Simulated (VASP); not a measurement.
A run of VASP 6.6.1 is set up as follows.

File INCAR:

```
SYSTEM = ZnSe
PREC = Accurate
ENCUT = 400
EDIFF = 1E-6
ISMEAR = 0
SIGMA = 0.1
LREAL = .FALSE.
LASPH = .TRUE.
NELM = 120
ALGO = Normal
ISIF = 2
LWAVE = .FALSE.
LCHARG = .TRUE.
GGA = PE
LELF = .TRUE.
LVHAR = .TRUE.
NBANDS = 16
GGA_COMPAT = .FALSE.
```

The input KPOINTS:

```
regular mesh
0
G
  3 3 3
  0 0 0
```

File POSCAR:

```
ZnSe
1.0
    0.0000000000      2.8324425407      2.8324425407
    2.8324425407      0.0000000000      2.8324425407
    2.8324425407      2.8324425407      0.0000000000
Zn Se
1 1
Direct
    0.0013498950     -0.0006790959     -0.0018367539
    0.7488822702      0.7505624455      0.7515206291
```

Potentials or basis: VASP PAW PBE potentials, release 64 (Zn, Se).

Launch:

```console
$ cat potpaw_PBE.64/Zn/POTCAR potpaw_PBE.64/Se/POTCAR > POTCAR
$ mpirun -np 1 vasp_std > vasp.out
```

(1) Predict the pressure.

(2) Estimate the band gap on the k mesh.

(3) Estimate the largest force.

Results:

(1) 3.6 GPa.

(2) 1.24 eV, direct.

(3) 0.078 eV/Å.

Caveat: the k points lie up to 0.64 Å⁻¹ apart.

Run time: the PBE single point behind this (2 atoms in its input) took 8.5 s of wall time on one MPI rank of AMD EPYC 7R13. The host was shared, so the time is rough.
